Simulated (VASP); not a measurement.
# KTaO3 (Pm-3m) in VASP: notebook

The runs below take KTaO3 through single point, with r2SCAN.

All numbers are computed with VASP 6.6.1; they aren't measurements. Logs are shortened: lines on timing, memory, paths and dates and some standing lists are left out, and cuts for length are marked.

### Step 1. The cell of the first run

Symmetry: Pm-3m, No. 221, cubic system. The conventional cell has a = 3.990 Å, b = 3.990 Å, c = 3.990 Å, α = 90.00°, β = 90.00°, γ = 90.00°. K (site symmetry m-3m) has 12 O at 2.82 Å and 8 Ta at 3.46 Å within 3.7 Å. Ta (site symmetry m-3m) has 6 O at 1.99 Å within 2.6 Å. Within 2.6 Å of O (site symmetry 4/mmm) lie 2 Ta at 1.99 Å.

### Step 2. Single point, r2SCAN

POSCAR reads:

```
KTaO3
1.0
    3.9895772900      0.0000000000      0.0000000000
    0.0000000000      3.9895772900      0.0000000000
    0.0000000000      0.0000000000      3.9895772900
K Ta O
1 1 3
Direct
    0.5000000000      0.5000000000      0.5000000000
    0.0000000000      0.0000000000      0.0000000000
    0.5000000000      0.0000000000      0.0000000000
    0.0000000000      0.5000000000      0.0000000000
    0.0000000000      0.0000000000      0.5000000000
```

INCAR.step1 reads:

```
SYSTEM = KTaO3
PREC = Accurate
ENCUT = 770
ISMEAR = -1
SIGMA = 0.02
LREAL = .FALSE.
LASPH = .TRUE.
NELM = 120
NBANDS = 28
GGA = PE
ALGO = Normal
EDIFF = 1E-5
LWAVE = .TRUE.
LCHARG = .FALSE.
GGA_COMPAT = .FALSE.
```

INCAR.step2 reads:

```
SYSTEM = KTaO3
PREC = Accurate
ENCUT = 770
EDIFF = 1E-6
ISMEAR = -1
SIGMA = 0.02
LREAL = .FALSE.
LASPH = .TRUE.
NELM = 120
ALGO = Normal
ISIF = 2
LWAVE = .FALSE.
LCHARG = .TRUE.
METAGGA = R2SCAN
LMIXTAU = .TRUE.
LELF = .TRUE.
LVHAR = .TRUE.
NBANDS = 28
ISTART = 1
GGA_COMPAT = .FALSE.
```

KPOINTS reads:

```
regular mesh
0
G
  8 8 8
  0 0 0
```

Potentials or basis: VASP PAW PBE potentials, release 64 (K_sv, Ta_sv_GW, O).

On the command line:

```sh
$ cat potpaw_PBE.64/K_sv/POTCAR potpaw_PBE.64/Ta_sv_GW/POTCAR potpaw_PBE.64/O/POTCAR > POTCAR
$ cp INCAR.step1 INCAR
$ mpirun -np 1 vasp_std > vasp.out
$ cp INCAR.step2 INCAR
$ mpirun -np 1 vasp_std > vasp.out
```

OUTCAR:

```text
SYSTEM = KTaO3
   PREC = Accurate
   ENCUT = 770
   EDIFF = 1E-6
   ISMEAR = -1
   LREAL = .FALSE.
   LASPH = .TRUE.
   NELM = 120
   ISIF = 2
   METAGGA = R2SCAN
   ISTART = 1

 ion  position               nearest neighbor table
   1  0.500  0.500  0.500-   3 2.82   4 2.82   5 2.82   3 2.82   4 2.82   3 2.82   5 2.82   3 2.82
                             4 2.82   5 2.82   4 2.82   5 2.82   2 3.46   2 3.46   2 3.46   2 3.46
   2  0.000  0.000  0.000-   3 1.99   4 1.99   5 1.99   5 1.99   4 1.99   3 1.99   1 3.46   1 3.46
                             1 3.46   1 3.46   1 3.46   1 3.46   1 3.46   1 3.46
   3  0.500  0.000  0.000-   2 1.99   2 1.99   1 2.82   1 2.82   1 2.82   1 2.82
   4  0.000  0.500  0.000-   2 1.99   2 1.99   1 2.82   1 2.82   1 2.82   1 2.82
   5  0.000  0.000  0.500-   2 1.99   2 1.99   1 2.82   1 2.82   1 2.82   1 2.82

  LATTYP: Found a simple cubic cell.
 ALAT       =     3.9895772900

  Lattice vectors:

 A1 = (   3.9895772900,   0.0000000000,   0.0000000000)
 A2 = (   0.0000000000,   3.9895772900,   0.0000000000)
 A3 = (   0.0000000000,   0.0000000000,   3.9895772900)

Analysis of symmetry for initial positions (statically):
=====================================================================
 Subroutine PRICEL returns:
 Original cell was already a primitive cell.

 Routine SETGRP: Setting up the symmetry group for a
 simple cubic supercell.

 Subroutine GETGRP returns: Found 48 space group operations
 (whereof 48 operations were pure point group operations)
 out of a pool of 48 trial point group operations.

The static configuration has the point symmetry O_h .

Analysis of symmetry for dynamics (positions and initial velocities):
=====================================================================
 Subroutine PRICEL returns:
 Original cell was already a primitive cell.

 Routine SETGRP: Setting up the symmetry group for a
 simple cubic supercell.

 Subroutine GETGRP returns: Found 48 space group operations
 (whereof 48 operations were pure point group operations)
 out of a pool of 48 trial point group operations.

The dynamic configuration has the point symmetry O_h .

 Subroutine INISYM returns: Found 48 space group operations
 (whereof 48 operations are pure point group operations),
 and found     1 'primitive' translations

----------------------------------------------------------------------------------------

                                     Primitive cell

  volume of cell :      63.5010

  direct lattice vectors                    reciprocal lattice vectors
     3.989577290  0.000000000  0.000000000     0.250653121  0.000000000  0.000000000
     0.000000000  3.989577290  0.000000000     0.000000000  0.250653121  0.000000000
     0.000000000  0.000000000  3.989577290     0.000000000  0.000000000  0.250653121

  length of vectors
     3.989577290  3.989577290  3.989577290     0.250653121  0.250653121  0.250653121

  position of ions in fractional coordinates (direct lattice)
     0.500000000  0.500000000  0.500000000
     0.000000000  0.000000000  0.000000000
     0.500000000  0.000000000  0.000000000
     0.000000000  0.500000000  0.000000000
     0.000000000  0.000000000  0.500000000

  ion indices of the primitive-cell ions
   primitive index   ion index
                 1           1
                 2           2
                 3           3
                 4           4
                 5           5

----------------------------------------------------------------------------------------

 KPOINTS: regular mesh

Automatic generation of k-mesh.
 Grid dimensions read from file:
 generate k-points for:    8    8    8

 Generating k-lattice:

  Cartesian coordinates                     Fractional coordinates (reciprocal lattice)
     0.031331640  0.000000000  0.000000000     0.125000000  0.000000000  0.000000000
     0.000000000  0.031331640  0.000000000     0.000000000  0.125000000  0.000000000
     0.000000000  0.000000000  0.031331640     0.000000000  0.000000000  0.125000000

  Length of vectors
     0.031331640  0.031331640  0.031331640

  Shift w.r.t. Gamma in fractional coordinates (k-lattice)
     0.000000000  0.000000000  0.000000000

 Subroutine IBZKPT returns following result:
 ===========================================

 Found     35 irreducible k-points:

 Following reciprocal coordinates:
            Coordinates               Weight
  0.000000  0.000000  0.000000      1.000000
  0.125000  0.000000  0.000000      6.000000
  0.250000  0.000000  0.000000      6.000000
  0.375000  0.000000  0.000000      6.000000
  0.500000  0.000000  0.000000      3.000000
  0.125000  0.125000  0.000000     12.000000
[... 16 lines left out ...]
  0.375000  0.375000  0.125000     24.000000
  0.500000  0.375000  0.125000     24.000000
 [... further k-points ...]
   k-points           NKPTS =     35   k-points in BZ     NKDIM =     35   number of bands    NBANDS=     28
   number of dos      NEDOS =    301   number of ions     NIONS =      5
   total plane-waves  NPLWV =  46656
   dimension x,y,z NGX =    36 NGY =   36 NGZ =   36
   dimension x,y,z NGXF=    72 NGYF=   72 NGZF=   72
   ions per type =               1   1   3
   NGX,Y,Z   is equivalent  to a cutoff of  15.00, 15.00, 15.00 a.u.
   NGXF,Y,Z  is equivalent  to a cutoff of  30.00, 30.00, 30.00 a.u.
 SYSTEM =  KTaO3
   PREC   = accura    normal or accurate (medium, high low for compatibility)
   ISTART =      1    job   : 0-new  1-cont  2-samecut
   ICHARG =      0    charge: 1-file 2-atom 10-const
   ISPIN  =      1    spin polarized calculation?
   LNONCOLLINEAR =      F non collinear calculations
   LSORBIT =      F    spin-orbit coupling
   LASPH  =      T    aspherical Exc in radial PAW
   ENCUT  =  770.0 eV  56.59 Ry    7.52 a.u.   9.03  9.03  9.03*2*pi/ulx,y,z
   NELM   =    120;   NELMIN=  2; NELMDL=  0     # of ELM steps
   EDIFF  = 0.1E-05   stopping-criterion for ELM
   LREAL  =      F    real-space projection
   EDIFFG = 0.1E-04   stopping-criterion for IOM
   NSW    =      0    number of steps for IOM
   IBRION =     -1    ionic relax: 0-MD 1-quasi-New 2-CG
   NFREE  =      0    steps in history (QN), initial steepest desc. (CG)
   ISIF   =      2    stress and relaxation
   ISYM   =      2    0-nonsym 1-usesym 2-fastsym
   POTIM  = 0.5000    time-step for ionic-motion
   TEBEG  =    0.0;   TEEND  =   0.0 temperature during run
   PSTRESS=    0.0 pullay stress
   NELECT =      40.0000    total number of electrons
   NUPDOWN=      -1.0000    fix difference up-down
   EMIN   =  10.00;   EMAX   =-10.00  energy-range for DOS
   EFERMI =   0.00;   METHOD = LEGACY
   ISMEAR =    -1;   SIGMA  =   0.02  broadening in eV -4-tet -1-fermi 0-gaus
   EFERMI_NEDOS =   21; number of points for ismear=-14 and -15
   IALGO  =     38    algorithm
   IMIX   =      4    mixing-type and parameters
     AMIX     =   0.40;   BMIX     =  1.00
     AMIX_MAG =   1.60;   BMIX_MAG =  1.00
  volume/ion in A,a.u.               =      12.70        85.71
  Fermi-wavevector in a.u.,A,eV,Ry     =   1.403356  2.651959 26.795434  1.969409
  Thomas-Fermi vector in A             =   2.526026
   LORBIT       =      0    0 simple, 1 ext, 2 COOP (PROOUT), +10 PAW based schemes
   METAGGA = R2SCAN    functional components
   LHFCALC =     F    Hartree Fock is set to
   AEXX    =    0.0000 exact exchange contribution
   IVDW    =     0    specifies the selected vdW correction
   LEPSILON=     F    determine dielectric tensor
   LRPA    =     F    only Hartree local field effects (RPA)
 non-spin polarized calculation
  energy-cutoff  :      770.00
  volume of cell :       63.50
 maximum number of plane-waves:      3112
   NGX = 19   NGY = 19   NGZ = 19

 number of electron      40.0000005 magnetization

 Free energy of the ion-electron system (eV)
  ---------------------------------------------------
  ext. energy  EPLUGINS =         0.00000000
  ---------------------------------------------------
  free energy    TOTEN  =       -89.81420616 eV

  energy without entropy =      -89.81420616  energy(sigma->0) =      -89.81420616

 E-fermi :   3.2698     XC(G=0): -11.6460

 val. band max:        2.8106478801   @ k =   0.5000   0.5000   0.5000
 cond. band min:       5.4261682561   @ k =   0.0000   0.0000   0.0000
 fundamental gap:      2.6155203760
 Fermi energy:         3.2697706211

 k-point     1 :       0.0000    0.0000    0.0000
  band No.  band energies     occupation
      1     -66.7156      2.00000
      2     -32.3857      2.00000
      3     -32.3857      2.00000
      4     -32.3857      2.00000
      5     -25.6224      2.00000
      6     -15.7184      2.00000
[... 20 lines left out ...]
     27      11.4603      0.00000
     28      11.4603      0.00000

 k-point     2 :       0.1250    0.0000    0.0000
  band No.  band energies     occupation
      1     -66.7155      2.00000
      2     -32.4007      2.00000
      3     -32.3852      2.00000
      4     -32.3852      2.00000
      5     -25.6185      2.00000
      6     -15.6718      2.00000
[... 20 lines left out ...]
     27      11.6658      0.00000
     28      11.6919      0.00000

 k-point     3 :       0.2500    0.0000    0.0000
  band No.  band energies     occupation
      1     -66.7153      2.00000
      2     -32.4367      2.00000
      3     -32.3839      2.00000
      4     -32.3839      2.00000
      5     -25.6089      2.00000
      6     -15.6171      2.00000
[... 20 lines left out ...]
     27      12.1813      0.00000
     28      12.5401      0.00000

 k-point     4 :       0.3750    0.0000    0.0000
  band No.  band energies     occupation
      1     -66.7150      2.00000
      2     -32.4722      2.00000
      3     -32.3827      2.00000
      4     -32.3827      2.00000
      5     -25.5993      2.00000
      6     -15.6097      2.00000
[... 578 lines left out ...]
     27      13.7244      0.00000
     28      14.2393      0.00000

 k-point    23 :       0.3750    0.3750    0.1250
  band No.  band energies     occupation
      1     -66.7144      2.00000
      2     -32.4680      2.00000
      3     -32.4676      2.00000
      4     -32.3945      2.00000
      5     -25.5837      2.00000
      6     -15.1619      2.00000
[... 20 lines left out ...]
     27      14.1815      0.00000
     28      14.3437      0.00000

 k-point    24 :       0.5000    0.3750    0.1250
  band No.  band energies     occupation
      1     -66.7143      2.00000
      2     -32.4822      2.00000
      3     -32.4671      2.00000
      4     -32.3940      2.00000
      5     -25.5814      2.00000
      6     -15.1411      2.00000
[... 20 lines left out ...]
     27      14.3043      0.00000
     28      14.4143      0.00000

 [... further k-points ...]
[... 5 lines left out ...]
  --------------------------------------------------------------------------------------
  -------------------------------------------------------------------------------------
  Total        0.0999125      0.0999125      0.0999125     -0.0000000      0.0000000     -0.0000000
  in kB        2.5208658      2.5208658      2.5208658     -0.0000000      0.0000000     -0.0000000
  external PRESSURE =       2.5208658 kB  Pullay stress =       0.0000000 kB

 VOLUME and BASIS-vectors are now :
 -----------------------------------------------------------------------------
  energy-cutoff  :      770.00
  volume of cell :       63.50
      direct lattice vectors                 reciprocal lattice vectors
     3.989577290  0.000000000  0.000000000     0.250653121  0.000000000  0.000000000
     0.000000000  3.989577290  0.000000000     0.000000000  0.250653121  0.000000000
     0.000000000  0.000000000  3.989577290     0.000000000  0.000000000  0.250653121

 POSITION                                       TOTAL-FORCE (eV/Angst)
 -----------------------------------------------------------------------------------
      1.99479      1.99479      1.99479         0.000000      0.000000      0.000000
      0.00000      0.00000      0.00000         0.000000      0.000000      0.000000
      1.99479      0.00000      0.00000         0.000000      0.000000      0.000000
      0.00000      1.99479      0.00000         0.000000      0.000000      0.000000
      0.00000      0.00000      1.99479         0.000000      0.000000      0.000000
 -----------------------------------------------------------------------------------
    total drift:                                0.000000      0.000000     -0.000000

  FREE ENERGIE OF THE ION-ELECTRON SYSTEM (eV)
  ---------------------------------------------------
  free  energy   TOTEN  =       -89.8142061563 eV

  energy  without entropy=      -89.8142061563  energy(sigma->0) =      -89.81420616
```

Wall time 6.7 min (1 thread of Intel Xeon Platinum 8375C at 2.90GHz (Ice Lake), shared host); peak memory 0.29 GiB.

Results:

```
Free energy            : -89.8142 eV
Pressure               : 0.3 GPa
Band gap on the k mesh : 2.62 eV (least direct gap 3.27 eV)
```

Caveat: the PAW data sets were made with another functional, which shifts forces and pressure a little; spin-orbit coupling is left out, which moves the levels of the heavy elements.

### Step 3. Single point, r2SCAN

This run uses another cell than the first one, of 12.45 Å³/atom.

POSCAR, as its differences from that of step 2:

```diff
@@ -2,5 +2,5 @@
 1.0
-    3.9895772900      0.0000000000      0.0000000000
-    0.0000000000      3.9895772900      0.0000000000
-    0.0000000000      0.0000000000      3.9895772900
+    3.9628007900      0.0000000000      0.0000000000
+    0.0000000000      3.9628007900      0.0000000000
+    0.0000000000      0.0000000000      3.9628007900
 K Ta O
```

INCAR.step1 reads:

```
PREC = Accurate
ENCUT = 770
ISMEAR = -1
SIGMA = 0.02
LREAL = F
LASPH = T
NELM = 120
NBANDS = 28
GGA = PE
ALGO = Normal
EDIFF = 1E-5
LWAVE = T
LCHARG = F
GGA_COMPAT = F
```

INCAR.step2 reads:

```
PREC = Accurate
ENCUT = 770
EDIFF = 1E-6
ISMEAR = -1
SIGMA = 0.02
LREAL = F
LASPH = T
NELM = 120
ALGO = Normal
ISIF = 2
LWAVE = F
LCHARG = T
METAGGA = R2SCAN
LMIXTAU = T
LELF = T
LVHAR = T
NBANDS = 28
ISTART = 1
GGA_COMPAT = F
```

KPOINTS reads:

```
Automatic mesh
0
Gamma
  8 8 8
```

Potentials or basis: VASP PAW PBE potentials, release 64 (K_sv, Ta_sv_GW, O).

On the command line:

```sh
$ cat potpaw_PBE.64/K_sv/POTCAR potpaw_PBE.64/Ta_sv_GW/POTCAR potpaw_PBE.64/O/POTCAR > POTCAR
$ cp INCAR.step1 INCAR
$ mpirun -np 1 vasp_std > vasp.out
$ cp INCAR.step2 INCAR
$ mpirun -np 1 vasp_std > vasp.out
```

Run time: 4.3 min. Hardware: 1 thread of Intel Xeon Platinum 8259CL at 2.50GHz (Skylake/Cascade Lake), shared host; peak memory 0.3 GiB.

The run converged. Its results:

```
Free energy            : -89.7931 eV
Pressure               : 4.7 GPa
Band gap on the k mesh : 2.67 eV (least direct gap 3.31 eV)
```

Levels at points of the mesh, in eV from the valence-band top:
| k point | band 16 | band 17 | band 18 | band 19 | band 20 | band 21 | band 22 | band 23 | band 24 | band 25 |
| --- | --- | --- | --- | --- | --- | --- | --- | --- | --- | --- |
| (0.00, 0.00, 0.00) | -1.12 | -1.12 | -0.64 | -0.64 | -0.64 | 2.67 | 2.67 | 2.67 | 7.41 | 7.41 |
| (0.50, 0.00, 0.00) | -2.38 | -2.18 | -1.58 | -0.88 | -0.88 | 2.83 | 5.59 | 5.59 | 7.44 | 9.46 |
| (0.50, 0.50, 0.00) | -2.88 | -1.68 | -1.48 | -1.48 | -0.04 | 5.63 | 5.63 | 6.98 | 8.47 | 10.90 |
| (0.50, 0.50, 0.50) | -4.01 | -4.01 | 0.00 | 0.00 | 0.00 | 7.12 | 7.12 | 7.12 | 9.72 | 9.72 |

Caveat: the cell stands under pressure; the PAW data sets were made with another functional, which shifts forces and pressure a little; spin-orbit coupling is left out, which moves the levels of the heavy elements. r2SCAN opens gaps a little over a GGA but as a rule still falls short of measured ones.
